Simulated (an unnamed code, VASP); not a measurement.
Two plane-wave programs on CdSe4

```
CELL_PARAMETERS angstrom
-3.85307 3.85307 2.09661
3.85307 -3.85307 2.09661
3.85307 3.85307 -2.09661
ATOMIC_POSITIONS crystal
Cd 0.00000 0.00000 0.00000
Se 0.31551 0.83641 0.15192
Se 0.16359 0.31551 0.47911
Se 0.83641 0.68449 0.52089
Se 0.68449 0.16359 0.84808
```

Change from the starting cell: species swapped into the MnAu4 type (I4/m, No. 87).

Alike in both runs: task relaxation of cell and atoms; functional PBE; k mesh 6 × 6 × 6; occupations gaussian, width 0.1 eV; no spin polarisation.

|  | VASP | unnamed code |
| --- | --- | --- |
| version | VASP 6.6.1 | unnamed code |
| potentials or method | VASP PAW PBE potentials, release 64 (Cd, Se), cutoff 600 eV | scalar-relativistic, plane waves, PAW |
| valence electrons in the cell | 36 | 84 |

The unnamed code gave:

| Quantity | Value |
| --- | --- |
| gap on the k mesh at the Fermi level, each at its own relaxed structure (eV) | none |
| relaxed volume (Å³/atom) | 30.09 |
| relaxed length of the cell vector where the two differ most in proportion (Å) | 6.267 |

Q: Which values does VASP return?

A: gap on the k mesh at the Fermi level, each at its own relaxed structure (eV): none; relaxed volume (Å³/atom): 30.12; relaxed length of the cell vector where the two differ most in proportion (Å): 6.270.

A gap of «none» marks a metal or a gap that the smearing closes. VASP's potentials hold 36 valence electrons a cell and the unnamed code's 84, so a difference there can come from the potentials and not from the codes.

Noted on VASP's run: the volume moved by over 15 %.

Cost of the runs:

- unnamed code: 220 s of wall time on 1 thread of an Intel Xeon at 2.5 GHz (Skylake/Cascade Lake), started by `dft run input.yaml --threads 1 --pin off --max-ram 2560MiB --backend cpu --events-out ev --progress --plain --runs-dir out`.

Each run was timed once on a shared host, so it is rough. The unnamed code's time covers its whole relaxation, of 8 steps. The unnamed code was a development build.
